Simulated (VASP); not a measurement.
# Re (P6_3/mmc) in VASP: a series of runs

Runs on Re. Level: PBEsol. Tasks: relaxation of cell and atoms.

Program: VASP 6.6.1. These are calculated values, not measurements. Logs are shortened: lines on timing, memory, paths and dates and some standing lists are left out, and cuts for length are marked.

## (1) The cell of the first run

It takes space group P6_3/mmc (No. 194, hexagonal). The conventional cell has a = 2.752 Å, b = 2.752 Å, c = 4.440 Å, α = 90.00°, β = 90.00°, γ = 120.00°. Re (site symmetry -6m2) has 12 Re at 2.73 to 2.75 Å within 3.6 Å.

## (2) Relaxation of cell and atoms, PBEsol, target pressure 10 GPa, at which the enthalpy is minimised

Input file INCAR:

```
SYSTEM = Re
PREC = Accurate ; ENCUT = 600
EDIFF = 1E-6 ; ISMEAR = -1
SIGMA = 0.1 ; LREAL = .FALSE.
LASPH = .TRUE. ; NELM = 80
ALGO = Normal ; ISIF = 3
LWAVE = .FALSE. ; LCHARG = .FALSE.
GGA = PS ; IBRION = 2
NSW = 100 ; EDIFFG = -0.002
PSTRESS = 100.0
```

Input file KPOINTS:

```
regular mesh
0
G
  20 20 12
  0 0 0
```

Input file POSCAR:

```
Re
1.0
    2.7518561068      0.0000000000      0.0000000000
   -1.3759280534      2.3831772961      0.0000000000
    0.0000000000      0.0000000000      4.4397719340
Re
2
Direct
    0.3333333333      0.6666666667      0.2500000000
    0.6666666667      0.3333333333      0.7500000000
```

Potentials or basis: VASP PAW PBE potentials, release 64 (Re).

The run is started by

```console
$ cat potpaw_PBE.64/Re/POTCAR > POTCAR
$ mpirun -np 1 vasp_std > vasp.out
```

OUTCAR:

```text
SYSTEM = Re
   PREC = Accurate
   ENCUT = 600
   EDIFF = 1E-6
   ISMEAR = -1
   LREAL = .FALSE.
   LASPH = .TRUE.
   NELM = 80
   ISIF = 3
   GGA = PS
   IBRION = 2
   NSW = 100
   EDIFFG = -0.002
   PSTRESS = 100.0

 ion  position               nearest neighbor table
   1  0.333  0.667  0.250-   2 2.73   2 2.73   2 2.73   2 2.73   2 2.73   2 2.73
   2  0.667  0.333  0.750-   1 2.73   1 2.73   1 2.73   1 2.73   1 2.73   1 2.73

  LATTYP: Found a hexagonal cell.
 ALAT       =     2.7518561068
 C/A-ratio  =     1.6133735783

  Lattice vectors:

 A1 = (   2.7518561068,   0.0000000000,   0.0000000000)
 A2 = (  -1.3759280534,   2.3831772961,   0.0000000000)
 A3 = (   0.0000000000,   0.0000000000,   4.4397719340)

Analysis of symmetry for initial positions (statically):
=====================================================================
 Subroutine PRICEL returns:
 Original cell was already a primitive cell.

 Routine SETGRP: Setting up the symmetry group for a
 hexagonal supercell.

 Subroutine GETGRP returns: Found 24 space group operations
 (whereof 12 operations were pure point group operations)
 out of a pool of 24 trial point group operations.

The static configuration has the point symmetry D_3d.
 The point group associated with its full space group is D_6h.

Analysis of symmetry for dynamics (positions and initial velocities):
=====================================================================
 Subroutine PRICEL returns:
 Original cell was already a primitive cell.

 Routine SETGRP: Setting up the symmetry group for a
 hexagonal supercell.

 Subroutine GETGRP returns: Found 24 space group operations
 (whereof 12 operations were pure point group operations)
 out of a pool of 24 trial point group operations.

The dynamic configuration has the point symmetry D_3d.
 The point group associated with its full space group is D_6h.

 Subroutine INISYM returns: Found 24 space group operations
 (whereof 12 operations are pure point group operations),
 and found     1 'primitive' translations

----------------------------------------------------------------------------------------

                                     Primitive cell

  volume of cell :      29.1167

  direct lattice vectors                    reciprocal lattice vectors
     2.751856107  0.000000000  0.000000000     0.363391094  0.209803946  0.000000000
    -1.375928053  2.383177296  0.000000000     0.000000000  0.419607891  0.000000000
     0.000000000  0.000000000  4.439771934     0.000000000  0.000000000  0.225236795

  length of vectors
     2.751856107  2.751856107  4.439771934     0.419607891  0.419607891  0.225236795
[... 112 lines left out ...]
 conjugate gradient relaxation of ions
 non-spin polarized calculation
  energy-cutoff  :      600.00
  volume of cell :       29.12
 maximum number of plane-waves:      1002
 NGX is ok and might be reduce to    24

--------------------------------------- Ionic step        1  -------------------------------------------

 number of electron      14.0000000 magnetization

 Free energy of the ion-electron system (eV)
  ---------------------------------------------------
  ext. energy  EPLUGINS =         0.00000000
  ---------------------------------------------------
  free energy    TOTEN  =       -26.76563095 eV

  energy without entropy =      -26.71228804  energy(sigma->0) =      -26.73895949

------------------------ aborting loop because EDIFF is reached ----------------------------------------

  FORCE on cell =-STRESS in cart. coord.  units (eV):
  Direction    XX          YY          ZZ          XY          YZ          ZX
  --------------------------------------------------------------------------------------
  -------------------------------------------------------------------------------------
  Total        0.0362178      0.0362178      0.0089329      0.0000000      0.0000000      0.0000000
  in kB        1.9929192      1.9929192      0.4915409      0.0000000      0.0000000      0.0000000
  external PRESSURE =     -98.5075402 kB  Pullay stress =     100.0000000 kB
[... 97 lines left out ...]
  energy  without entropy=      -26.6952068415  energy(sigma->0) =      -26.72109970

  enthalpy is  TOTEN    =       -24.9693834189 eV   P V=        1.7776091339

[... ionic steps 4 to 10 ...]

--------------------------------------- Ionic step       11  -------------------------------------------

 number of electron      14.0000001 magnetization

------------------------ aborting loop because EDIFF is reached ----------------------------------------
[... 71 lines left out ...]
--------------------------------------- Ionic step       13  -------------------------------------------

 number of electron      14.0000001 magnetization

 Free energy of the ion-electron system (eV)
  ---------------------------------------------------
  ext. energy  EPLUGINS =         0.00000000
  ---------------------------------------------------
  free energy    TOTEN  =       -26.74503272 eV

  energy without entropy =      -26.69332613  energy(sigma->0) =      -26.71917942

 E-fermi :   8.1417     XC(G=0): -14.0046

 val. band max:        8.1334392912   @ k =   0.1000   0.0500   0.0833
 cond. band min:       8.1492272804   @ k =   0.4000   0.1000   0.3333
 fundamental gap:      0.0157879892
 Fermi energy:         8.1416662836

 k-point     1 :       0.0000    0.0000    0.0000
  band No.  band energies     occupation
      1      -1.9914      2.00000
      2       1.2468      2.00000
      3       6.4610      2.00000
      4       6.4610      2.00000
      5       6.4843      2.00000
      6       7.3514      1.99926
      7       7.3514      1.99926
      8       8.3213      0.28452
      9       8.3213      0.28452
     10       8.8442      0.00178
     11      11.6728      0.00000
[... 309 lines left out ...]
 k-point    24 :       0.2500    0.1000    0.0000
  band No.  band energies     occupation
      1       1.2422      2.00000
      2       2.9345      2.00000
      3       3.8702      2.00000
      4       4.7628      2.00000
      5       6.2377      2.00000
      6       6.4253      2.00000
      7       7.4574      1.99787
      8       9.1143      0.00012
      9      10.1370      0.00000
     10      11.0936      0.00000
     11      12.3945      0.00000

 [... further k-points ...]

------------------------ aborting loop because EDIFF is reached ----------------------------------------

  FORCE on cell =-STRESS in cart. coord.  units (eV):
  Direction    XX          YY          ZZ          XY          YZ          ZX
  --------------------------------------------------------------------------------------
  -------------------------------------------------------------------------------------
  Total        1.7784498      1.7784498      1.7784946     -0.0000000      0.0000000     -0.0000000
  in kB      100.1612598    100.1612598    100.1637844     -0.0000000      0.0000000     -0.0000000
  external PRESSURE =       0.1621013 kB  Pullay stress =     100.0000000 kB
[... 21 lines left out ...]
  energy  without entropy=      -26.6933261252  energy(sigma->0) =      -26.71917942

  enthalpy is  TOTEN    =       -24.9694462547 eV   P V=        1.7755864633

 reached required accuracy - stopping structural energy minimisation
```

OSZICAR:

```text
N       E                     dE             d eps       ncg     rms          rms(c)
DAV:   1     0.344417397238E+02    0.34442E+02   -0.74649E+03 11905   0.174E+03
DAV:   2    -0.205551329361E+02   -0.54997E+02   -0.47643E+02 10554   0.331E+02
[... 71 lines left out ...]
DAV:   1    -0.267447190508E+02   -0.79187E-05   -0.10439E-07  3505   0.211E-02    0.556E-03
DAV:   2    -0.267447190113E+02    0.39423E-07   -0.21830E-08  3499   0.361E-03
  12 F= -.24969446E+02 E0= -.24943600E+02  d E =-.303816E-05
       N       E                     dE             d eps       ncg     rms          rms(c)
DAV:   1    -0.267450335871E+02   -0.31454E-03   -0.10512E-04  7177   0.651E-01    0.350E-02
DAV:   2    -0.267450327180E+02    0.86912E-06   -0.42272E-07  3496   0.414E-02
  13 F= -.24969446E+02 E0= -.24943593E+02  d E =0.155486E-06
```

Run time: 6.5 min. Hardware: 1 thread of Intel Xeon Platinum 8259CL at 2.50GHz (Skylake/Cascade Lake), shared host; peak memory 0.27 GiB.

Results:

```yaml
Free_energy: -26.7450 eV
Relaxed_volume: 14.22 Å³/atom
Relaxed_cell: a = 2.731 Å, b = 2.731 Å, c = 4.405 Å, α = 90.00°, β = 90.00°, γ = 120.00°
Space_group_after_relaxing_to_0.1_Å: P6_3/mmc (No. 194)
Energy_change_on_relaxing_the_run_minimises_the_enthalpy: +10.3 meV/atom
Ionic_steps: 13
Pressure_after_relaxing: 10.0 GPa
Band_gap_on_the_k_mesh: zero (bands 7 and 8 overlap by 3.54 eV)
```

The path:
| step | energy change (eV) | largest force (eV/Å) | pressure (GPa) | volume (Å³) |
| --- | --- | --- | --- | --- |
| 1 | 0.0000 | 0.0000 | 0.15 | 29.12 |
| 2 | 0.7147 | 0.0000 | 71.22 | 25.51 |
| 3 | 0.0186 | 0.0000 | 9.46 | 28.48 |
| 4 | 0.0205 | 0.0000 | 9.91 | 28.45 |
| 5 | 0.0213 | 0.0000 | 10.08 | 28.44 |
| 6 | 0.0198 | 0.0000 | 9.75 | 28.46 |
| 7 | 0.0209 | 0.0000 | 9.95 | 28.44 |
| 8 | 0.0211 | 0.0000 | 10.05 | 28.44 |
| 9 | 0.0210 | 0.0000 | 10.07 | 28.44 |
| 10 | 0.0209 | 0.0000 | 10.05 | 28.44 |
| 11 | 0.0209 | 0.0000 | 10.03 | 28.44 |
| 12 | 0.0209 | 0.0000 | 10.04 | 28.44 |
| 13 | 0.0206 | 0.0000 | 10.02 | 28.45 |

Final structure:
```cif
data_structure
_symmetry_space_group_name_H-M 'P 1'
_symmetry_Int_Tables_number 1
_cell_length_a 2.7307
_cell_length_b 2.7307
_cell_length_c 4.4052
_cell_angle_alpha 90.000
_cell_angle_beta 90.000
_cell_angle_gamma 120.000
_cell_volume 28.45
loop_
_atom_site_label
_atom_site_type_symbol
_atom_site_fract_x
_atom_site_fract_y
_atom_site_fract_z
_atom_site_occupancy
Re1 Re 0.33333 0.66667 0.25000 1
Re2 Re 0.66667 0.33333 0.75000 1
```

Caveat: the cell is relaxed towards a set pressure, so the run minimises the enthalpy, not the energy; the PAW data sets were made with another functional, which shifts forces and pressure a little; spin-orbit coupling is left out, which moves the levels of the heavy elements.

## (3) Relaxation of cell and atoms, PBEsol, target pressure 15 GPa, at which the enthalpy is minimised

Input file INCAR:

```
SYSTEM = Re
ALGO = Normal ; EDIFF = 1E-6
EDIFFG = -0.002 ; ENCUT = 600
GGA = PS ; IBRION = 2
ISIF = 3 ; ISMEAR = -1
LASPH = .TRUE. ; LCHARG = .FALSE.
LREAL = .FALSE. ; LWAVE = .FALSE.
NELM = 100 ; NSW = 100
PREC = Accurate ; PSTRESS = 150.0
SIGMA = 0.1
```

Input file KPOINTS:

```
k-points
0
G
  20 20 12
  0 0 0
```

POSCAR is that of step 2.

Potentials or basis: VASP PAW PBE potentials, release 64 (Re).

The run is started by

```console
$ cat potpaw_PBE.64/Re/POTCAR > POTCAR
$ mpirun -np 1 vasp_std > vasp.out
```

OUTCAR:

```text
SYSTEM = Re
   EDIFF = 1E-6
   EDIFFG = -0.002
   ENCUT = 600
   GGA = PS
   IBRION = 2
   ISIF = 3
   ISMEAR = -1
   LASPH = .TRUE.
   LREAL = .FALSE.
   NELM = 100
   NSW = 100
   PREC = Accurate
   PSTRESS = 150.0

 ion  position               nearest neighbor table
   1  0.333  0.667  0.250-   2 2.73   2 2.73   2 2.73   2 2.73   2 2.73   2 2.73
   2  0.667  0.333  0.750-   1 2.73   1 2.73   1 2.73   1 2.73   1 2.73   1 2.73

  LATTYP: Found a hexagonal cell.
 ALAT       =     2.7518561068
 C/A-ratio  =     1.6133735783

  Lattice vectors:

 A1 = (   2.7518561068,   0.0000000000,   0.0000000000)
 A2 = (  -1.3759280534,   2.3831772961,   0.0000000000)
 A3 = (   0.0000000000,   0.0000000000,   4.4397719340)

Analysis of symmetry for initial positions (statically):
=====================================================================
 Subroutine PRICEL returns:
 Original cell was already a primitive cell.

[... 222 lines left out ...]
      2       2.1998      2.00000
      3       8.2979      2.00000
      4       8.2979      2.00000
      5       8.3670      2.00000
      6       9.4847      1.99998
      7       9.4847      1.99998
      8      10.7185      0.52807
      9      10.7185      0.52807
     10      11.9652      0.00000
     11      15.0114      0.00000
[... 549 lines left out ...]
--------------------------------------- Ionic step        8  -------------------------------------------

 number of electron      14.0000001 magnetization

 Free energy of the ion-electron system (eV)
  ---------------------------------------------------
  ext. energy  EPLUGINS =         0.00000000
  ---------------------------------------------------
  free energy    TOTEN  =       -26.72054676 eV

  energy without entropy =      -26.66961340  energy(sigma->0) =      -26.69508008

 E-fermi :   8.2846     XC(G=0): -14.0659

 val. band max:        8.2756369601   @ k =   0.3500   0.1000   0.3333
 cond. band min:       8.2860303092   @ k =   0.3500   0.0500   0.3333
 fundamental gap:      0.0103933491
 Fermi energy:         8.2846114477

 k-point     1 :       0.0000    0.0000    0.0000
  band No.  band energies     occupation
      1      -1.9268      2.00000
      2       1.3033      2.00000
      3       6.5715      2.00000
      4       6.5715      2.00000
      5       6.5964      2.00000
      6       7.4782      1.99937
      7       7.4782      1.99937
      8       8.4637      0.28602
      9       8.4637      0.28602
     10       9.0144      0.00135
     11      11.8686      0.00000
[... 355 lines left out ...]
  energy  without entropy=      -26.6696133970  energy(sigma->0) =      -26.69508008

  enthalpy is  TOTEN    =       -24.0866588206 eV   P V=        2.6338879351

 reached required accuracy - stopping structural energy minimisation
```

CONTCAR:

```text
Re
   1.00000000000000
     2.7206001430133013   -0.0000000000000000    0.0000000000000000
    -1.3603000715066507    2.3561088374409080   -0.0000000000000000
    -0.0000000000000000   -0.0000000000000000    4.3889087497202262
  Re
     2
Direct
     0.3333333332999970    0.6666666667000030    0.2500000000000000
     0.6666666667000030    0.3333333332999970    0.7500000000000000

  0.00000000E+00  0.00000000E+00  0.00000000E+00
  0.00000000E+00  0.00000000E+00  0.00000000E+00
```

Wall time 4.9 min (1 thread of Intel Xeon Platinum 8259CL at 2.50GHz (Skylake/Cascade Lake), shared host); peak memory 0.26 GiB.

What came out:

* Free energy: -26.7205 eV
* Relaxed volume: 14.07 Å³/atom
* Relaxed cell: a = 2.721 Å, b = 2.721 Å, c = 4.389 Å, α = 90.00°, β = 90.00°, γ = 120.00°
* Space group after relaxing (to 0.1 Å): P6_3/mmc (No. 194)
* Energy change on relaxing (the run minimises the enthalpy): +22.5 meV/atom
* Ionic steps: 8
* Pressure after relaxing: 15.0 GPa
* Band gap on the k mesh: zero (bands 7 and 8 overlap by 3.61 eV)

Step by step:
```
step  energy change (eV)  largest force (eV/Å)  pressure (GPa)  volume (Å³)
   1              0.0000                0.0000            0.15        29.12
   2              1.7528                0.0000          125.92        23.79
   3              0.0378                0.0000           13.71        28.21
   4              0.0434                0.0000           14.71        28.15
   5              0.0452                0.0000           15.04        28.13
   6              0.0440                0.0000           14.86        28.14
   7              0.0449                0.0000           14.90        28.14
   8              0.0451                0.0000           15.00        28.13
```

Final structure:
```
CELL_PARAMETERS angstrom
2.72060 0.00000 0.00000
-1.36030 2.35611 0.00000
0.00000 0.00000 4.38891
ATOMIC_POSITIONS crystal
Re 0.33333 0.66667 0.25000
Re 0.66667 0.33333 0.75000
```

Levels at points of the mesh, in eV from the Fermi level:
| k point | band 3 | band 4 | band 5 | band 6 | band 7 | band 8 | band 9 | band 10 | band 11 |
| --- | --- | --- | --- | --- | --- | --- | --- | --- | --- |
| (0.00, 0.00, 0.00) | -1.71 | -1.71 | -1.69 | -0.81 | -0.81 | 0.18 | 0.18 | 0.73 | 3.58 |
| (0.50, 0.00, 0.00) | -5.59 | -2.10 | -1.76 | -1.43 | -0.62 | 4.25 | 4.71 | 4.83 | 6.48 |
| (0.00, 0.00, 0.50) | -2.51 | -2.51 | -1.85 | -1.85 | -1.85 | -1.85 | 2.73 | 2.73 | 2.73 |
| (0.50, 0.00, 0.50) | -4.37 | -4.37 | 0.40 | 0.40 | 1.02 | 1.02 | 4.59 | 4.59 | 5.10 |

Caveat: the cell is relaxed towards a set pressure, so the run minimises the enthalpy, not the energy; the PAW data sets were made with another functional, which shifts forces and pressure a little; spin-orbit coupling is left out, which moves the levels of the heavy elements.

## (4) Relaxation of cell and atoms, PBEsol

This run uses another cell than the first one, of 14.71 Å³/atom.

Input file INCAR:

```
PREC = Accurate ; ENCUT = 600
EDIFF = 1E-6 ; ISMEAR = -1
SIGMA = 0.1 ; LREAL = False
LASPH = True ; NELM = 80
ALGO = Normal ; ISIF = 3
LWAVE = False ; LCHARG = False
GGA = PS ; IBRION = 2
NSW = 100 ; EDIFFG = -0.002
```

Input file KPOINTS:

```
regular mesh
0
Gamma
  20 20 12
```

Input file POSCAR:

```
Re
1.0
    2.7608000000      0.0000000000      0.0000000000
   -1.3804000000      2.3909229348      0.0000000000
    0.0000000000      0.0000000000      4.4582000000
Re
2
Direct
    0.3333333333      0.6666666667      0.2500000000
    0.6666666667      0.3333333333      0.7500000000
```

The run is started by

```console
$ cat potpaw_PBE.64/Re/POTCAR > POTCAR
$ mpirun -np 1 vasp_std > vasp.out
```

Run time: 6 min. Hardware: 1 thread of Intel Xeon Platinum 8259CL at 2.50GHz (Skylake/Cascade Lake), shared host; peak memory 0.27 GiB.

The run converged. Its results:

* Free energy: -26.7657 eV
* Relaxed volume: 14.56 Å³/atom
* Relaxed cell: a = 2.752 Å, b = 2.752 Å, c = 4.440 Å, α = 90.00°, β = 90.00°, γ = 120.00°
* Space group after relaxing (to 0.1 Å): P6_3/mmc (No. 194)
* Energy gained by relaxing: 1.9 meV/atom
* Ionic steps: 11
* Pressure after relaxing: 0.0 GPa
* Band gap on the k mesh: zero (bands 7 and 8 overlap by 3.39 eV)

The path:
| step | energy change (eV) | largest force (eV/Å) | pressure (GPa) | volume (Å³) |
| --- | --- | --- | --- | --- |
| 1 | 0.0000 | 0.0000 | -4.01 | 29.43 |
| 2 | 0.0675 | 0.0000 | 19.16 | 27.89 |
| 3 | -0.0038 | 0.0000 | -0.06 | 29.13 |
| 4 | -0.0039 | 0.0000 | -0.06 | 29.13 |
| 5 | -0.0035 | 0.0000 | 1.17 | 29.04 |
| 6 | -0.0039 | 0.0000 | 0.12 | 29.12 |
| 7 | -0.0038 | 0.0000 | -0.43 | 29.16 |
| 8 | -0.0039 | 0.0000 | -0.08 | 29.13 |
| 9 | -0.0039 | 0.0000 | 0.10 | 29.12 |
| 10 | -0.0039 | 0.0000 | 0.02 | 29.13 |
| 11 | -0.0039 | 0.0000 | 0.00 | 29.13 |

Final structure:
```xyz
2
Lattice="2.7524 0.0000 0.0000 -1.3762 2.3837 0.0000 0.0000 0.0000 4.4396" Properties=species:S:1:pos:R:3 pbc="T T T"
Re    0.0000    1.5891    1.1099
Re    1.3762    0.7946    3.3297
```

Levels at points of the mesh, in eV from the Fermi level:
```tsv
k point	band 4	band 5	band 6	band 7	band 8	band 9	band 10	band 11
(0.00, 0.00, 0.00)	-1.61	-1.59	-0.76	-0.76	0.18	0.18	0.65	3.42
(0.50, 0.00, 0.00)	-1.98	-1.75	-1.38	-0.60	4.03	4.46	4.58	6.16
(0.00, 0.00, 0.50)	-2.41	-1.75	-1.75	-1.75	-1.75	2.60	2.60	2.60
(0.50, 0.00, 0.50)	-4.15	0.39	0.39	0.94	0.94	4.35	4.35	4.86
```

Caveat: the PAW data sets were made with another functional, which shifts forces and pressure a little; spin-orbit coupling is left out, which moves the levels of the heavy elements.

## (5) Summary

| cell | gap on the mesh (eV) | pressure (GPa) |
| --- | --- | --- |
| relaxed to 10 GPa from a = 2.752, b = 2.752, c = 4.440 Å, angles 90.0, 90.0, 120.0°, 2 atoms | none | 10.0 |
| relaxed to 15 GPa from a = 2.752, b = 2.752, c = 4.440 Å, angles 90.0, 90.0, 120.0°, 2 atoms | none | 15.0 |
| relaxed from a = 2.761, b = 2.761, c = 4.458 Å, angles 90.0, 90.0, 120.0°, 2 atoms | none | 0.0 |

Alike in all rows: task relaxation of cell and atoms; level PBEsol; potentials or basis VASP PAW PBE potentials, release 64 (Re); no spin polarisation; k mesh 20 × 20 × 12; cutoff (eV) 600; smearing fermi-dirac 0.1 eV.

Caveats: the PAW data sets were made with another functional, which shifts forces and pressure a little; spin-orbit coupling is left out, which moves the levels of the heavy elements; the cell is relaxed towards a set pressure, so the run minimises the enthalpy, not the energy (at least some runs).

Absolute energies hang on the potentials; compare differences alone.
